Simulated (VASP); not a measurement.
**Li2HRh2: single point with PBE**

Crystal: Li2HRh2.

```xyz
5
Lattice="2.6991 0.0000 0.0000 -1.3495 2.3375 0.0000 0.0000 0.0000 9.0068" Properties=species:S:1:pos:R:3 pbc="T T T"
Li    1.3495    0.7792    7.8384
Li    0.0000    1.5583    1.1684
H     0.0000    0.0000    0.0000
Rh    1.3495    0.7792    3.4203
Rh    0.0000    1.5583    5.5865
```

* Program: VASP 6.6.1
* Task: single point
* Functional: PBE
* Potentials or basis: VASP PAW PBE potentials, release 64 (Li_sv, H, Rh_pv)
* Cutoff: 750 eV
* k mesh: 6 × 6 × 2
* Occupations: gaussian, width 0.1 eV
* Spin: no spin polarisation

```
Pressure               : 0.4 GPa
Largest force          : 0.151 eV/Å
Band gap on the k mesh : zero (an odd number of electrons rules out a gap without spin polarisation)
```

Forces on the atoms (eV/Å):
```
Li   0.000  0.000  0.037
Li   0.000  0.000 -0.037
H    0.000  0.000  0.000
Rh   0.000  0.000  0.151
Rh   0.000  0.000 -0.151
```

Stress tensor (GPa, compression positive):
```
0.58 0.00 0.00
0.00 0.58 0.00
0.00 0.00 0.15
```

Levels at points of the mesh, in eV from the Fermi level:
```
           k point  band 16  band 17  band 18  band 19  band 20  band 21  band 22  band 23
(0.00, 0.00, 0.00)    -2.42    -2.42    -0.69    -0.69    -0.04     0.30     0.30     5.23
(0.50, 0.00, 0.00)    -0.64     0.03     0.85     1.02     1.24     1.91     3.81     5.09
(0.00, 0.00, 0.50)    -2.42    -2.29    -0.69    -0.69    -0.64     0.30     0.30     6.30
(0.50, 0.00, 0.50)    -1.17     0.03     0.85     1.02     1.86     2.11     3.35     5.20
```

Wall time 28 s on 1 thread of Intel Xeon 8481C, on a shared host, peak memory 0.22 GiB.

Caveat: the k points lie up to 0.45 Å⁻¹ apart, too coarse for converged energies and pressures of a metal.
